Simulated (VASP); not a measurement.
A run of VASP 6.6.1:

The input POSCAR:

```
CdS
1.0
    4.2611695877      0.0000000000      0.0000000000
   -2.1305847939      3.6902811128      0.0000000000
    0.0000000000      0.0000000000      5.8041729400
Cd S
1 1
Direct
    0.0000000000      0.0000000000      0.4426919200
    0.6666666667      0.3333333333      0.4343080800
```

The input INCAR.step1:

```
SYSTEM = CdS
PREC = Accurate
ENCUT = 520
EDIFF = 1E-5
ISMEAR = -1
SIGMA = 0.05
LREAL = .False.
LASPH = .True.
NELM = 100
ALGO = Normal
ISIF = 2
LWAVE = .True.
LCHARG = .False.
GGA = PE
NBANDS = 16
```

The input INCAR.step2:

```
SYSTEM = CdS
PREC = Accurate
ENCUT = 520
EDIFF = 1E-6
ISMEAR = -1
SIGMA = 0.05
LREAL = .False.
LASPH = .True.
NELM = 100
ALGO = Normal
ISIF = 2
LWAVE = .False.
LCHARG = .False.
GGA = B3
LHFCALC = .True.
AEXX = 0.2
AGGAX = 0.72
AGGAC = 0.81
ALDAC = 0.19
PRECFOCK = Normal
ISTART = 1
NBANDS = 16
```

KPOINTS

```
regular mesh
0
Gamma
  4 4 3
  0 0 0
```

Potentials or basis: VASP PAW PBE potentials, release 64 (Cd, S).

Launch:

```console
$ cat potpaw_PBE.64/Cd/POTCAR potpaw_PBE.64/S/POTCAR > POTCAR
$ cp INCAR.step1 INCAR
$ mpirun -np 1 vasp_std > vasp.out
$ cp INCAR.step2 INCAR
$ mpirun -np 1 vasp_std > vasp.out
```

Hardware: 1 thread of Intel(R) Xeon(R) Platinum 8488C (Sapphire Rapids), with other jobs on the host.

Task: How long does it take, and how much memory?

Result: Run time: 5.9 min on 1 thread of Intel(R) Xeon(R) Platinum 8488C (Sapphire Rapids) (shared host), peak memory 0.22 GiB. Counts: k points 9.
